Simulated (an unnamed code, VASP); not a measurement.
One calculation of Ir, two programs

```
CELL_PARAMETERS angstrom
0.00000 -1.90541 -1.90541
0.00000 1.90541 -1.90541
3.81081 0.00000 0.00000
ATOMIC_POSITIONS crystal
Ir 0.50000 0.50000 0.48877
Ir 0.00000 0.00000 0.01123
```

Change from the starting cell: mode 4 frozen in at +0.000 Å and mode 6 at -0.043 Å (largest displacements).

Alike in both runs: task single point; functional LDA; k mesh 16 × 16 × 12; occupations gaussian, width 0.15 eV; no spin polarisation.

|  | VASP | unnamed code |
| --- | --- | --- |
| version | VASP 6.6.1 | unnamed code |
| potentials or method | VASP PAW LDA potentials, release 64 (Ir) | scalar-relativistic, plane waves, PAW |
| plane-wave cutoff (eV) | 520 | 420 |
| valence electrons in the cell | 18 | 34 |

```csv
,VASP,unnamed code,unnamed code less VASP
gap on the k mesh at the Fermi level (eV),none,none,-
pressure (GPa),4.4,1.7,-2.69
"traceless stress, the component that is largest in VASP (GPa)",0.29,0.30,+0.017
rms of the force components (eV/Å),0.700,0.674,-0.0253
```

The unnamed code warns that its potentials were made for another functional, while VASP's fit it. LDA's correlation is that of Perdew and Zunger in VASP and of Perdew and Wang (1992) in the unnamed code. Atom by atom the forces differ by 0.025 eV/Å (rms over components). A gap of «none» marks a metal or a gap that the smearing closes. VASP's potentials hold 18 valence electrons a cell and the unnamed code's 34, so a difference there can come from the potentials and not from the codes.

Neither program's run includes spin-orbit coupling.

Run times:

- unnamed code: 13 s of wall time on 2 threads of an Arm Neoverse N1, started by `dft run input.yaml --threads 2 --pin off --max-ram 4096MiB --backend cpu --events-out ev --progress --plain --runs-dir out`.

Each time is that of a single run on a shared host, so it is rough. A run may also have computed things that aren't shown. The unnamed code was a development build. These times show the scale of the cost.
